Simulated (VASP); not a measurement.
Here is a VASP 6.6.1 calculation.

Contents of POSCAR:

```
Zn
1.0
    2.6143598000      0.0000000000      0.0000000000
   -1.3071799000      2.2641020000      0.0000000000
    0.0000000000      0.0000000000      4.8731610200
Zn
2
Direct
    0.3333333300      0.6666666700      0.2500000000
    0.6666666700      0.3333333300      0.7500000000
```

File INCAR.step1:

```
ALGO = Normal ; EDIFF = 1E-4
ENCUT = 600 ; GGA = PE
ISMEAR = 0 ; LASPH = True
LCHARG = False ; LREAL = False
LWAVE = True ; NELM = 80
PREC = Accurate ; SIGMA = 0.1
```

INCAR.step2

```
ALGO = Normal ; EDIFF = 1E-6
EDIFFG = -0.002 ; ENCUT = 600
IBRION = 2 ; ISIF = 3
ISMEAR = 0 ; ISTART = 1
LASPH = True ; LCHARG = False
LMIXTAU = True ; LREAL = False
LWAVE = False ; METAGGA = R2SCAN
NELM = 80 ; NSW = 100
PREC = Accurate ; SIGMA = 0.1
```

Contents of KPOINTS:

```
k-points
0
Gamma
  18 18 10
```

Potentials or basis: VASP PAW PBE potentials, release 64 (Zn).

Command:

```console
$ cat potpaw_PBE.64/Zn/POTCAR > POTCAR
$ cp INCAR.step1 INCAR
$ mpirun -np 1 vasp_std > vasp.out
$ cp INCAR.step2 INCAR
$ mpirun -np 1 vasp_std > vasp.out
```

Task: Estimate the relaxed cell.

Result: a = 2.599 Å, b = 2.599 Å, c = 4.988 Å, α = 90.00°, β = 90.00°, γ = 120.00°.

Task: Estimate the band gap on the k mesh.

Result: Zero (bands 12 and 13 overlap by 5.28 eV).

The path:
```csv
step,energy change (eV),largest force (eV/Å),pressure (GPa),volume (Å³)
1,0.0000,0.0000,0.04,28.85
2,-0.0019,0.0000,0.27,28.86
3,-0.0028,0.0000,0.51,28.87
4,-0.0026,0.0000,1.03,28.89
5,-0.0031,0.0000,0.75,28.88
6,-0.0033,0.0000,-0.21,29.26
7,-0.0035,0.0000,0.21,29.09
8,-0.0034,0.0000,-0.03,29.18
9,-0.0035,0.0000,0.00,29.18
10,-0.0035,0.0000,-0.01,29.18
```

Caveat: the PAW data sets were made with another functional, which shifts forces and pressure a little.

Timing: the r2SCAN cell relaxation behind this (2 atoms in its input) took 27 min on one MPI rank of Intel Xeon Platinum 8375C (Ice Lake). The host was shared, so the time is rough.
